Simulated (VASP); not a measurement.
Input of a VASP 6.6.1 run:

File INCAR:

```
  ALGO = Normal
  EDIFF = 1E-7
  ENCUT = 520
  GGA = PS
  ISIF = 2
  ISMEAR = -1
  ISPIN = 2
  LASPH = True
  LCHARG = False
  LMAXMIX = 4
  LORBIT = 11
  LREAL = False
  LWAVE = False
  MAGMOM = 1 2 0 0
  NBANDS = 28
  NELM = 150
  PREC = Accurate
  SIGMA = 0.05
```

Contents of KPOINTS:

```
k-points
0
Gamma
  9 9 6
```

File POSCAR:

```
CoNiO2
1.0
    2.9527987338      0.0000000000      0.0000000000
    0.0000000000      2.9527987338      0.0000000000
    0.0000000000      0.0000000000      4.1360917330
Ni Co O
1 1 2
Direct
    0.0000000000      0.0000000000      0.0000000000
    0.5000000000      0.5000000000      0.5000000000
    0.0000000000      0.0000000000      0.5000000000
    0.5000000000      0.5000000000      0.0000000000
```

Potentials or basis: VASP PAW PBE potentials, release 64 (Ni, Co, O).

Launch:

```bash
$ cat potpaw_PBE.64/Ni/POTCAR potpaw_PBE.64/Co/POTCAR potpaw_PBE.64/O/POTCAR > POTCAR
$ mpirun -np 1 vasp_std > vasp.out
```

(1) What does it give for the site moments?

(2) Estimate the pressure.

(3) What does it give for the net moment?

Answers

(1) Ni +0.74; Co +2.24; O +0.20, +0.14 μB.

(2) -5.3 GPa.

(3) 3.38 μB per cell.

Caveat: the cell stands under tension; the PAW data sets were made with another functional, which shifts forces and pressure a little.

Cost: the PBEsol single point behind this (4 atoms in its input) took 2.2 min of wall time on one MPI rank of Intel Xeon Platinum 8488C (Sapphire Rapids). The host was shared, so the time is rough.
